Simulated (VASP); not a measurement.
Wanted: the native input for a VASP 6.6.1 run.

```
Task                   : electric field gradients
Functional             : PBEsol
Potentials or basis    : VASP PAW PBE potentials, release 64 (Nb_sv)
Cutoff                 : 400 eV
k mesh                 : 13 × 13 × 13
Occupations            : fermi-dirac, width 0.08 eV
Spin                   : no spin polarisation
Dipole correction      : no
Further INCAR settings : ALGO = Normal; EDIFF = 1e-08; NBANDS = 12
```

The structure of Nb lies in POSCAR:

```
Nb
1.0
    0.0000000000      2.0938500000      2.1150000000
    2.0938500000      0.0000000000      2.1150000000
    2.0938500000      2.0938500000      0.0000000000
Nb
1
Direct
    0.0000000000      0.0000000000      0.0000000000
```

This isn't the form of Nb at room conditions, which is bcc.

This cell differs from its parent crystal: equal xx and yy strain of -1 %.

The input as run:

INCAR

```
SYSTEM = Nb
PREC = Accurate
ENCUT = 400
EDIFF = 1E-8
ISMEAR = -1
SIGMA = 0.08
LREAL = .FALSE.
LASPH = .TRUE.
NELM = 120
ALGO = Normal
ISIF = 2
LWAVE = .FALSE.
LCHARG = .FALSE.
GGA = PS
LEFG = .TRUE.
NBANDS = 12
GGA_COMPAT = .FALSE.
```

KPOINTS

```
regular mesh
0
G
  13 13 13
  0 0 0
```

Potentials or basis: VASP PAW PBE potentials, release 64 (Nb_sv).

Launch:

```sh
$ cat potpaw_PBE.64/Nb_sv/POTCAR > POTCAR
$ mpirun -np 1 vasp_std > vasp.out
```

It gave:

```yaml
Pressure: -4.4 GPa
Band_gap_on_the_k_mesh: zero (an odd number of electrons rules out a gap without spin polarisation)
Largest_electric_field_gradient_by_atom: Nb -6.3 V/Å²
```

Caveat: the cell differs from its parent crystal (equal xx and yy strain of -1 %); the cell stands under tension; without QUAD_EFG the Cq values of the log hold for a quadrupole moment of 1 mb, not for the nuclei; the PAW data sets were made with another functional, which shifts forces and pressure a little.

It took 24 s on 1 thread of Intel Xeon 8481C, with other jobs on the host, peak memory 0.14 GiB.
